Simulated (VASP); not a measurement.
# Hf (P6_3/mmc) in VASP: notebook, part 2 of 2

VASP 6.6.1. The steps go on from the part before.

## (4) Electric field gradients, PBEsol (zz strain of +2 %)

INCAR

```
PREC     = Accurate       # precision mode
ENCUT    = 400            # plane-wave cutoff, eV
EDIFF    = 1E-8           # SCF threshold, eV
ISMEAR   = -1             # smearing method
SIGMA    = 0.05           # smearing width, eV
LREAL    = F              # projectors in reciprocal space
LASPH    = T              # aspherical terms in the spheres
NELM     = 120            # most SCF steps
ALGO     = Normal         # electronic algorithm
ISIF     = 2              # what is computed and relaxed
LWAVE    = F              # write WAVECAR
LCHARG   = F              # write CHGCAR
GGA      = PS             # functional
LEFG     = T            
NBANDS   = 17             # bands
GGA_COMPAT= F
```

KPOINTS

```
regular mesh
0
Gamma
  13 13 7
```

POSCAR

```
Hf
1.0
    3.1966985242      0.0000000000      0.0000000000
   -1.5983492621      2.7684221302      0.0000000000
    0.0000000000      0.0000000000      5.1589560000
Hf
2
Direct
    0.3333333333      0.6666666667      0.2500000000
    0.6666666667      0.3333333333      0.7500000000
```

Potentials or basis: VASP PAW PBE potentials, release 64 (Hf_pv).

Started as:

```sh
> cat potpaw_PBE.64/Hf_pv/POTCAR > POTCAR
> mpirun -np 1 vasp_std > vasp.out
```

OUTCAR:

```text
PREC = Accurate
   ENCUT = 400
   EDIFF = 1E-8
   ISMEAR = -1
   LREAL = F
   LASPH = T
   NELM = 120
   ISIF = 2
   GGA = PS

 ion  position               nearest neighbor table
   1  0.333  0.667  0.250-   2 3.17   2 3.17   2 3.17   2 3.17   2 3.17   2 3.17
   2  0.667  0.333  0.750-   1 3.17   1 3.17   1 3.17   1 3.17   1 3.17   1 3.17

  LATTYP: Found a hexagonal cell.
 ALAT       =     3.1966985242
 C/A-ratio  =     1.6138387655

  Lattice vectors:

 A1 = (   3.1966985242,   0.0000000000,   0.0000000000)
 A2 = (  -1.5983492621,   2.7684221302,   0.0000000000)
 A3 = (   0.0000000000,   0.0000000000,   5.1589560000)

Analysis of symmetry for initial positions (statically):
=====================================================================
 Subroutine PRICEL returns:
 Original cell was already a primitive cell.

 Routine SETGRP: Setting up the symmetry group for a
 hexagonal supercell.

 Subroutine GETGRP returns: Found 24 space group operations
 (whereof 12 operations were pure point group operations)
 out of a pool of 24 trial point group operations.

The static configuration has the point symmetry D_3d.
 The point group associated with its full space group is D_6h.

Analysis of symmetry for dynamics (positions and initial velocities):
=====================================================================
 Subroutine PRICEL returns:
 Original cell was already a primitive cell.

 Routine SETGRP: Setting up the symmetry group for a
 hexagonal supercell.

 Subroutine GETGRP returns: Found 24 space group operations
 (whereof 12 operations were pure point group operations)
 out of a pool of 24 trial point group operations.
[... 160 lines left out ...]
      2     -25.7021      2.00000
      3     -25.7021      2.00000
      4     -25.6216      2.00000
      5     -25.5934      2.00000
      6     -25.5934      2.00000
[... 457 lines left out ...]
      4     -25.7349      2.00000
      5     -25.6518      2.00000
      6     -25.6186      2.00000
[... 9 lines left out ...]
     16       7.3659      0.00000
     17      10.2310      0.00000

 [... further k-points ...]

------------------------ aborting loop because EDIFF is reached ----------------------------------------

  FORCE on cell =-STRESS in cart. coord.  units (eV):
  Direction    XX          YY          ZZ          XY          YZ          ZX
  --------------------------------------------------------------------------------------
  -------------------------------------------------------------------------------------
  Total       -1.5038199     -1.5038199     -2.2502738     -0.0000000      0.0000000     -0.0000000
  in kB      -52.7728571    -52.7728571    -78.9678168     -0.0000000      0.0000000     -0.0000000
  external PRESSURE =     -61.5045103 kB  Pullay stress =       0.0000000 kB

 VOLUME and BASIS-vectors are now :
 -----------------------------------------------------------------------------
  energy-cutoff  :      400.00
  volume of cell :       45.66
      direct lattice vectors                 reciprocal lattice vectors
     3.196698524  0.000000000  0.000000000     0.312822743  0.180608295  0.000000000
    -1.598349262  2.768422130  0.000000000     0.000000000  0.361216589  0.000000000
     0.000000000  0.000000000  5.158956000     0.000000000  0.000000000  0.193837668

 POSITION                                       TOTAL-FORCE (eV/Angst)
 -----------------------------------------------------------------------------------
     -0.00000      1.84561      1.28974         0.000000      0.000000      0.000000
      1.59835      0.92281      3.86922        -0.000000     -0.000000      0.000000
 -----------------------------------------------------------------------------------
    total drift:                               -0.000000      0.000000     -0.000000

  FREE ENERGIE OF THE ION-ELECTRON SYSTEM (eV)
  ---------------------------------------------------
  free  energy   TOTEN  =       -20.9544917819 eV

  energy  without entropy=      -20.9403328120  energy(sigma->0) =      -20.94741230

 Electric field gradients (V/A^2)
---------------------------------------------------------------------
 ion       V_xx      V_yy      V_zz      V_xy      V_xz      V_yz
---------------------------------------------------------------------
   1     -29.258   -29.257    58.515     0.000     0.000    -0.000
   2     -29.258   -29.257    58.515     0.000    -0.000     0.000
---------------------------------------------------------------------

 Electric field gradients after diagonalization (V/A^2)
 (convention: |V_zz| > |V_xx| > |V_yy|)
----------------------------------------------------------------------
 ion       V_xx      V_yy      V_zz     asymmetry (V_yy - V_xx)/ V_zz
----------------------------------------------------------------------
   1     -29.258   -29.257    58.515       0.000
   2     -29.258   -29.257    58.515       0.000
----------------------------------------------------------------------

           NMR quadrupolar parameters

 Cq : quadrupolar parameter    Cq=e*Q*V_zz/h
 eta: asymmetry parameters     (V_yy - V_xx)/ V_zz
 Q  : nuclear electric quadrupole moment in mb (millibarn)
----------------------------------------------------------------------
 ion       Cq(MHz)       eta       Q (mb)
----------------------------------------------------------------------
   1       0.141       0.000       1.000
   2       0.141       0.000       1.000
----------------------------------------------------------------------
```

Run time: 31 s. Hardware: 1 thread of Intel Xeon (Emerald Rapids), shared host; peak memory 0.17 GiB.

What came out:

```yaml
Free_energy: -20.9545 eV
Pressure: -6.2 GPa
Band_gap_on_the_k_mesh: zero (bands 10 and 11 overlap by 1.58 eV)
Largest_electric_field_gradient_by_atom: Hf +58.5 V/Å²
```

Stress tensor (GPa, compression positive):
```
-5.28  0.00  0.00
 0.00 -5.28  0.00
 0.00  0.00 -7.90
```

Levels at points of the mesh, in eV from the Fermi level:
```tsv
k point	band 6	band 7	band 8	band 9	band 10	band 11	band 12	band 13	band 14	band 15
(0.00, 0.00, 0.00)	-30.21	-7.31	-3.70	0.45	1.21	1.21	1.25	1.96	1.96	2.74
```

Electric field gradients, principal values (V/Å²):
```
atom    least   middle  greatest (by size)
1 Hf  -29.257  -29.258              58.515
2 Hf  -29.257  -29.258              58.515
```

Caveat: the cell differs from its parent crystal (zz strain of +2 %); the cell stands under tension; without QUAD_EFG the Cq values of the log hold for a quadrupole moment of 1 mb, not for the nuclei; the PAW data sets were made with another functional, which shifts forces and pressure a little; spin-orbit coupling is left out, which moves the levels of the heavy elements.

## (5) The runs side by side

| cell | gap on the mesh (eV) | pressure (GPa) |
| --- | --- | --- |
| a = 3.197, b = 3.197, c = 5.108 Å, angles 90.0, 90.0, 120.0°, 2 atoms | none | -5.2 |
| a = 3.197, b = 3.197, c = 4.957 Å, angles 90.0, 90.0, 120.0°, 2 atoms | none | -1.9 |
| a = 3.197, b = 3.197, c = 5.159 Å, angles 90.0, 90.0, 120.0°, 2 atoms | none | -6.2 |

Alike in all rows: task electric field gradients; level PBEsol; potentials or basis VASP PAW PBE potentials, release 64 (Hf_pv); no spin polarisation; k mesh 13 × 13 × 7; cutoff (eV) 400; smearing fermi-dirac 0.05 eV.

Caveats: the PAW data sets were made with another functional, which shifts forces and pressure a little; spin-orbit coupling is left out, which moves the levels of the heavy elements; the cell stands under tension (at least some runs).

Total energies depend on the potentials used, so only differences within one code and one set of settings carry meaning.
